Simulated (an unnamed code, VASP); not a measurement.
**Os: VASP beside the unnamed code**

File INCAR:

```
ALGO = Normal
EDIFF = 1E-6
ENCUT = 520
ISIF = 2
ISMEAR = -1
LASPH = T
LCHARG = F
LREAL = F
LWAVE = F
NBANDS = 15
NELM = 100
PREC = Accurate
SIGMA = 0.6
```

KPOINTS

```
k-points
0
Gamma
  13 13 8
```

File POSCAR:

```
Os
1.0
    2.7175247593      0.0000000000      0.0000000000
   -1.3587623796      2.3534454770      0.0000000000
    0.0000000000      0.0000000000      4.2844606214
Os
2
Direct
    0.3333333333      0.6666666667      0.2500000000
    0.6666666667      0.3333333333      0.7500000000
```

Input for the unnamed code:

```yaml
crystal:
  lattice:
    - [2.7175247593, 0.0, 0.0]
    - [-1.3587623796, 2.353445477, 0.0]
    - [0.0, 0.0, 4.2844606214]
  atoms:
    - { symbol: Os, position: [0.3333333333, 0.6666666667, 0.25] }
    - { symbol: Os, position: [0.6666666667, 0.3333333333, 0.75] }
hamiltonian:
  xc: lda
  pseudopotentials:
    kind: paw
    paw:
      Os: "pseudopotentials/Os.paw"
basis:
  ecutwfc: 420
  fft_grid_basis: typed
kpoints:
  mp_grid: { grid: [13, 13, 8], shift: [0, 0, 0] }
magnetization:
  spin_polarized: false
scf:
  occupations: { method: fermi_dirac, width: 0.6 }
  lower_state_search: "off"
output:
  stress: true
```

Alike in both runs: task single point; functional LDA; k mesh 13 × 13 × 8; occupations fermi-dirac, width 0.6 eV; no spin polarisation.

|  | VASP | unnamed code |
| --- | --- | --- |
| version | VASP 6.6.1 | unnamed code |
| potentials or method | VASP PAW LDA potentials, release 64 (Os), cutoff 520 eV | plane waves (420 eV) with PAW, scalar-relativistic |
| valence electrons in the cell | 16 | 32 |

VASP gave:

```
pressure (GPa)                                                : 9.6
traceless stress, the component that is largest in VASP (GPa) : 3.16
```

**Question.** Which values does the unnamed code return?

**Answer.** Pressure (GPa): 8.3; traceless stress, the component that is largest in VASP (GPa): 3.25.

LDA's correlation is that of Perdew and Zunger in VASP and of Perdew and Wang (1992) in the unnamed code. VASP's potentials hold 16 valence electrons a cell and the unnamed code's 32, so a difference there can come from the potentials and not from the codes.

Neither program's run includes spin-orbit coupling.

Cost of the runs:

- unnamed code: 1.3 s of wall time on 2 threads of an Arm Neoverse V2, started by `dft run input.yaml --threads 2 --pin off --max-ram 5120MiB --backend cpu --events-out ev --progress --plain --runs-dir out`.

Each time is that of a single run on a shared host, so it is rough. A run may also have computed things that aren't shown. The unnamed code was a development build.
